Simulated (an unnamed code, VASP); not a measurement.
# Two plane-wave programs on Si

Contents of INCAR:

```
PREC = Accurate
ENCUT = 520
EDIFF = 1E-6
ISMEAR = 0
SIGMA = 0.1
LREAL = False
LASPH = True
NELM = 80
ALGO = Normal
ISIF = 2
LWAVE = False
LCHARG = True
LDIPOL = True
IDIPOL = 3
DIPOL = 0.5 0.5 0.500
GGA = PE
LELF = True
LVHAR = True
LVACPOTAV = True
NBANDS = 11
```

File KPOINTS:

```
Automatic mesh
0
Gamma
  15 15 1
```

POSCAR

```
Si
1.0
    3.8130000000      0.0000000000      0.0000000000
   -1.9065000000      3.3021548646      0.0000000000
    0.0000000000      0.0000000000     28.0000000000
Si
2
Direct
    0.3333333333      0.6666666667      0.5000000000
    0.6666666667      0.3333333333      0.5000000000
```

Input for the unnamed code:

```yaml
crystal:
  lattice:
    - [3.813, 0.0, 0.0]
    - [-1.9065, 3.3021548646, 0.0]
    - [0.0, 0.0, 28.0]
  atoms:
    - { symbol: Si, position: [0.3333333333, 0.6666666667, 0.5] }
    - { symbol: Si, position: [0.6666666667, 0.3333333333, 0.5] }
  periodic: [true, true, false]
basis:
  ecutwfc: 420
kpoints:
  mp_grid: { grid: [15, 15, 1] }
hamiltonian:
  xc: pbe
  pseudopotentials: { kind: paw, paw: { folder: soft_1 } }
scf:
  occupations: { method: gaussian, width: 0.1 }
output:
  forces: true
  stress: true
  eigenvalues: true
```

Alike in both runs: task single point; functional PBE; k mesh 15 × 15 × 1; occupations gaussian, width 0.1 eV; no spin polarisation.

|  | VASP | unnamed code |
| --- | --- | --- |
| version | VASP 6.6.1 | unnamed code |
| potentials or method | VASP PAW PBE potentials, release 64 (Si) | scalar-relativistic, plane waves, PAW |
| plane-wave cutoff (eV) | 520 | 420 |
| valence electrons in the cell | 8 | 8 |

```csv
,VASP,unnamed code,unnamed code less VASP
gap on the k mesh at the Fermi level (eV),none,none,-
"work function, face that differs most (eV)",4.56,4.56,-0.002
```

A gap of «none» marks a metal or a gap that the smearing closes. The functional is the same, so the differences come from potentials, cutoffs and numerics.

Cost of the runs:

- unnamed code: 6.5 s of wall time on 1 thread of an Arm Neoverse V1, started by `dft run input.yaml --threads 1 --pin off --max-ram 3072MiB --backend cpu --events-out ev --progress --plain --runs-dir out`.

Each run was timed once on a shared host, so it is rough. A time includes anything else that the run computed. The unnamed code was a development build. These times show the scale of the cost.
